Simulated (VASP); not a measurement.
Si48H18O, 67 atoms in the cell. The cell holds a slab with vacuum, 67 atoms: a = 10.862 Å, b = 10.862 Å, c = 23.428 Å, α = 90.00°, β = 90.00°, γ = 90.00°. 

- Program: VASP 6.6.1
- Task: single point
- Functional: PBE
- Dispersion: D3(BJ)
- Potentials or basis: VASP PAW PBE potentials, release 64 (Si, H, O)
- Cutoff: 520 eV
- k mesh: 1 × 1 × 1
- Occupations: gaussian, width 0.03 eV
- Spin: no spin polarisation
- Dipole correction: no
- Further INCAR settings: LREAL = Auto; ALGO = Normal; EDIFF = 1e-06; NBANDS = 147; NELMDL = -8

Potentials or basis: VASP PAW PBE potentials, release 64 (Si, H, O).

Launch:

```sh
$ cat potpaw_PBE.64/Si/POTCAR potpaw_PBE.64/H/POTCAR potpaw_PBE.64/O/POTCAR > POTCAR
$ mpirun -np 1 vasp_gam > vasp.out
```

Hardware: 1 thread of Oxide Virtual Turin-like Processor (shared host).

Task: Estimate the wall time of this run.

Result: Run time: 20 min on 1 thread of Oxide Virtual Turin-like Processor, with other jobs on the host, peak memory 2.1 GiB. Counts: scf iterations 33, k points 1.
